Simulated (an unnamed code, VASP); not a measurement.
**Two plane-wave programs on LiH**

File INCAR:

```
ALGO = Normal ; EDIFF = 1E-7
EDIFFG = -0.01 ; ENCUT = 600
GGA = PE ; IBRION = 2
ISIF = 3 ; ISMEAR = 0
LASPH = T ; LCHARG = F
LREAL = F ; LWAVE = F
NELM = 60 ; NSW = 100
PREC = Accurate ; SIGMA = 0.02
```

The input KPOINTS:

```
k-points
0
Gamma
  10 10 10
```

POSCAR

```
LiH
1.0
    0.0000000000      2.1424227389      2.1424227389
    2.1424227389      0.0000000000      2.1424227389
    2.1424227389      2.1424227389      0.0000000000
Li H
1 1
Direct
    0.7500000000      0.7500000000      0.7500000000
    0.5000000000      0.5000000000      0.5000000000
```

Input for the unnamed code:

```yaml
crystal:
  lattice:
    - [0.0, 2.1424227389, 2.1424227389]
    - [2.1424227389, 0.0, 2.1424227389]
    - [2.1424227389, 2.1424227389, 0.0]
  atoms:
    - { symbol: Li, position: [0.75, 0.75, 0.75] }
    - { symbol: H, position: [0.5, 0.5, 0.5] }
basis:
  ecutwfc: 420
kpoints:
  mp_grid: { grid: [10, 10, 10] }
hamiltonian:
  xc: pbe
scf:
  occupations: { method: gaussian, width: 0.02 }
output:
  forces: true
  stress: true
  eigenvalues: true
  write_density: true
  write_potential: true
  elf: true
  volumetric_format: npy
relax:
  adjacent_minimum: "off"
  f_tol: 0.01
  max_steps: 80
  cell: { stress_tol: 0.05 }
```

Alike in both runs: task relaxation of cell and atoms; functional PBE; k mesh 10 × 10 × 10; occupations gaussian, width 0.02 eV; no spin polarisation.

```csv
,VASP,unnamed code
version,VASP 6.6.1,unnamed code
potentials or method,"VASP PAW PBE potentials, release 64 (Li_sv, H)","scalar-relativistic, plane waves, PAW"
plane-wave cutoff (eV),600,420
valence electrons in the cell,4,4
```

```tsv
	VASP	unnamed code	unnamed code less VASP
gap on the k mesh at the Fermi level, each at its own relaxed structure (eV)	4.25	4.24	-0.006
relaxed volume (Å³/atom)	9.83	9.83	0.000
relaxed length of the cell vector where the two differ most in proportion (Å)	3.030	3.030	0.0000
```

Noted on VASP's run: the cutoff is under 1.25 times that of the potentials, so the pressure is a little rough; the relaxation stopped at its first step, so nothing moved.

How long it took:

|  | unnamed code | VASP |
| --- | --- | --- |
| wall time | 5.6 s | not given |
| run on | 1 thread | 1 core |
| processor | Intel Xeon at 2.5 GHz (Skylake/Cascade Lake) | Intel Xeon Platinum 8375C (Ice Lake) |
| launch command | `dft run input.yaml --threads 1 --pin off --max-ram 2560MiB --backend cpu --events-out ev --progress --plain --runs-dir out` | `mpirun -np 1 vasp_std > vasp.out` |

Each time is that of a single run on a shared host, so it is rough. The unnamed code's time covers its whole relaxation, of 2 steps. The unnamed code was a development build. These times show the scale of the cost.
